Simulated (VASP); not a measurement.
# Ta: electric field gradients with PBE

The system is Ta.

```
CELL_PARAMETERS angstrom
-1.66045 1.66045 1.66045
1.66045 -1.66045 1.66045
1.66045 1.66045 -1.66045
ATOMIC_POSITIONS crystal
Ta 0.00000 0.00000 0.00000
```

```json
{"Program": "VASP 6.6.1", "Task": "electric field gradients", "Functional": "PBE", "Potentials or basis": "VASP PAW PBE potentials, release 64 (Ta_pv)", "Cutoff": "520 eV", "k mesh": "16 × 16 × 16", "Occupations": "gaussian, width 0.1 eV", "Spin": "no spin polarisation", "Dipole correction": "no", "Further INCAR settings": "ALGO = Normal; EDIFF = 1e-08; NBANDS = 12"}
```

The pressure is 0.1 GPa, the band gap on the k mesh is zero (an odd number of electrons rules out a gap without spin polarisation) and the largest electric field gradient by atom is zero within the noise of the run.

Levels at points of the mesh, in eV from the Fermi level:
```tsv
k point	band 1	band 2	band 3	band 4	band 5	band 6	band 7	band 8	band 9	band 10
(0.00, 0.00, 0.00)	-33.13	-33.13	-33.13	-7.84	0.75	0.75	0.75	3.96	3.96	14.65
(0.50, 0.00, 0.00)	-34.24	-33.49	-33.13	-4.29	-1.48	1.53	3.83	4.84	7.65	11.48
(0.50, 0.50, 0.50)	-33.90	-33.90	-33.90	-3.69	-3.69	6.71	6.71	6.71	8.52	8.52
```

It took 36 s on 1 thread of Intel Xeon 8259CL, on a shared host, peak memory 0.16 GiB.

Caveat: spin-orbit coupling is left out, which moves the levels of the heavy elements.
